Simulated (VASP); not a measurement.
AlNi2:

```
CELL_PARAMETERS angstrom
3.88340 0.00360 0.04189
-1.93859 3.38846 -0.04717
0.05170 -0.03737 4.80056
ATOMIC_POSITIONS crystal
Al 0.29415 0.66329 0.20072
Al 0.64491 0.33812 0.79981
Ni 0.34460 0.66672 0.66133
Ni 0.68065 0.35083 0.31908
Ni 0.00364 0.01153 0.50678
Ni 0.98870 0.98625 0.01781
```

This cell differs from its parent crystal: atoms moved at random and the cell strained at random.

Program: VASP 6.6.1. Alike in all runs: task single point; level PBEsol; potentials or basis VASP PAW PBE potentials, release 64 (Al, Ni); no spin polarisation; cell as given; cutoff (eV) 520; smearing gaussian 0.1 eV. Hardware: 1 thread of AMD EPYC 7R43 64-Core Processor (Zen 3), on a shared host.

Task: Order these runs on this cell by their wall time, lowest first.
A. k mesh 2 × 2 × 2
B. k mesh 1 × 1 × 1
C. k mesh 6 × 6 × 4
D. k mesh 4 × 4 × 4
E. k mesh 8 × 8 × 6

Result: B (14 s), A (39 s), D (100 s), C (300 s), E (700 s).

Caveats: some runs use coarse meshes.
